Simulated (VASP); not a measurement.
**Sn: single point with r2SCAN**

Crystal: Sn.

```
CELL_PARAMETERS angstrom
0.00000 3.24560 3.50525
3.24560 0.00000 3.50525
3.24560 3.24560 0.00000
ATOMIC_POSITIONS crystal
Sn 0.50000 0.50000 0.50000
Sn 0.75000 0.75000 0.75000
```

This cell differs from its parent crystal: strain +0.000 along x and y, +0.080 along z.

```yaml
Program: VASP 6.6.1
Task: single point
Functional: r2SCAN
Potentials_or_basis: VASP PAW PBE potentials, release 64 (Sn_d)
Cutoff: 550 eV
k_mesh: 12 × 12 × 12
Occupations: gaussian, width 0.15 eV
Spin: no spin polarisation
```

```
Pressure               : -1.7 GPa
Band gap on the k mesh : zero (bands 14 and 15 overlap by 0.28 eV)
```

Stress tensor (GPa, compression positive):
```
-0.71  0.00  0.00
 0.00 -0.71  0.00
 0.00  0.00 -3.60
```

Levels at points of the mesh, in eV from the Fermi level:
| k point | band 12 | band 13 | band 14 | band 15 | band 16 | band 17 |
| --- | --- | --- | --- | --- | --- | --- |
| (0.00, 0.00, 0.00) | -0.98 | -0.37 | 0.18 | 0.18 | 2.11 | 2.11 |
| (0.50, 0.00, 0.00) | -6.31 | -1.42 | -0.87 | -0.10 | 3.26 | 3.47 |
| (0.50, 0.50, 0.00) | -7.77 | -2.15 | -2.15 | 1.32 | 1.32 | 7.54 |
| (0.50, 0.00, 0.50) | -7.51 | -2.55 | -2.55 | 0.83 | 0.83 | 7.43 |

Run time: 17 min on 1 thread of Oxide Virtual Turin-like Processor, on a shared host, peak memory 0.35 GiB.

Caveat: the cell differs from its parent crystal (strain +0.000 along x and y, +0.080 along z); the PAW data sets were made with another functional, which shifts forces and pressure a little; spin-orbit coupling is left out, which moves the levels of the heavy elements.
